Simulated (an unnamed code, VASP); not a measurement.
**HC18N in VASP and in the unnamed code**

```xyz
20
Lattice="7.3980 0.0000 0.0000 -3.6990 6.4069 0.0000 0.0000 0.0000 12.0000" Properties=species:S:1:pos:R:3 pbc="T T T"
C    -0.0317    0.0452    0.9294
C     1.1772    0.7717    1.0199
C    -1.2530    2.1764    0.9363
C    -0.0338    2.8791    0.9407
C    -2.4894    4.3027    0.9300
C    -1.2528    4.9893    1.0199
C     2.4027    0.0179    1.3126
C     3.7137    0.7748    1.3124
C     1.2001    2.1588    0.9905
C     2.4609    2.8867    0.9904
C    -0.0401    4.3089    0.9869
C     1.2189    5.0358    0.9869
C     4.9351    0.0194    1.0197
C     6.1479    0.7470    0.9299
C     3.6736    2.2130    1.0197
C     4.9072    2.8966    0.9293
C     2.4540    4.3154    0.9407
C     3.6721    5.0200    0.9364
N     3.0325    0.4411    2.5896
H     3.5017   -0.3716    2.9890
```

Alike in both runs: functional r2SCAN; dispersion D3(BJ); k mesh 2 × 2 × 1; occupations gaussian, width 0.05 eV; no spin polarisation.

The unnamed code relaxed the structure, and its values are those at the end. VASP's run is a single point on that final structure, the one shown.

|  | VASP | unnamed code |
| --- | --- | --- |
| version | VASP 6.6.1 | unnamed code |
| potentials or method | VASP PAW PBE potentials, release 64 (C, N, H) | scalar-relativistic, plane waves, PAW |
| plane-wave cutoff (eV) | 520 | 500 |
| valence electrons in the cell | 78 | 78 |

```tsv
	VASP	unnamed code	unnamed code less VASP
rms of the force components (eV/Å)	0.028	0.006	-0.0224
```

VASP's potentials were made for PBE, not for r2SCAN. The unnamed code's warnings: dispersion damping borrowed.

The k mesh is coarse, so the values compare programs but aren't converged.

How long it took:

|  | VASP | unnamed code |
| --- | --- | --- |
| wall time | not given | 218 s |
| run on | 1 core | 2 threads |
| processor | AMD EPYC 9R45 (Zen 5) | Arm Neoverse V1 |
| launch command | `mpirun -np 1 vasp_std > vasp.out` | `dft run input.yaml --threads 2 --pin off --max-ram 5120MiB --backend cpu --events-out ev --progress --plain --runs-dir out` |

Each time is that of a single run on a host shared with other jobs, which can slow it. The unnamed code's time covers its whole relaxation, of 9 steps. The unnamed code was a development build.
